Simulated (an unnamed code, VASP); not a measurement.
## TlBr in VASP and in the unnamed code

Contents of INCAR:

```
SYSTEM = TlBr
PREC = Accurate
ENCUT = 500
EDIFF = 1E-6
ISMEAR = 0
SIGMA = 0.01
LREAL = .False.
LASPH = .True.
NELM = 120
ALGO = Normal
ISIF = 2
LWAVE = .False.
LCHARG = .True.
GGA = CA
LELF = .True.
LVHAR = .True.
NBANDS = 17
GGA_COMPAT = .False.
```

KPOINTS

```
Automatic mesh
0
Gamma
  4 4 4
  0 0 0
```

POSCAR

```
TlBr
1.0
    3.9800000000      0.0000000000      0.0000000000
    0.0000000000      3.9800000000      0.0000000000
    0.0000000000      0.0000000000      3.9800000000
Tl Br
1 1
Direct
    0.0000000000      0.0000000000      0.0000000000
    0.5000000000      0.5000000000      0.5000000000
```

Input for the unnamed code:

```yaml
crystal:
  lattice:
    bravais: cubic
    a: 3.98
  space_group: 221
  atoms:
    - { symbol: Tl, position: [0.0, 0.0, 0.0] }
    - { symbol: Br, position: [0.5, 0.5, 0.5] }
basis:
  ecutwfc: 517.016338673772
kpoints:
  mp_grid:
    grid: [4, 4, 4]
    shift: [0.0, 0.0, 0.0]
hamiltonian:
  xc: lda
scf:
  occupations:
    method: fixed
output:
  stress: true
```

Alike in both runs: task single point; functional LDA; k mesh 4 × 4 × 4; no spin polarisation.

|  | VASP | unnamed code |
| --- | --- | --- |
| version | VASP 6.6.1 | unnamed code |
| potentials or method | VASP PAW LDA potentials, release 64 (Tl_d, Br), cutoff 500 eV | plane waves, PAW |
| occupations | gaussian, width 0.01 eV | fixed |
| valence electrons in the cell | 20 | 20 |

```csv
,VASP,unnamed code,unnamed code less VASP
pressure (GPa),-2.6,-2.6,-0.02
```

LDA's correlation is that of Perdew and Zunger in VASP and of Perdew and Wang (1992) in the unnamed code.

Neither program's run includes spin-orbit coupling.
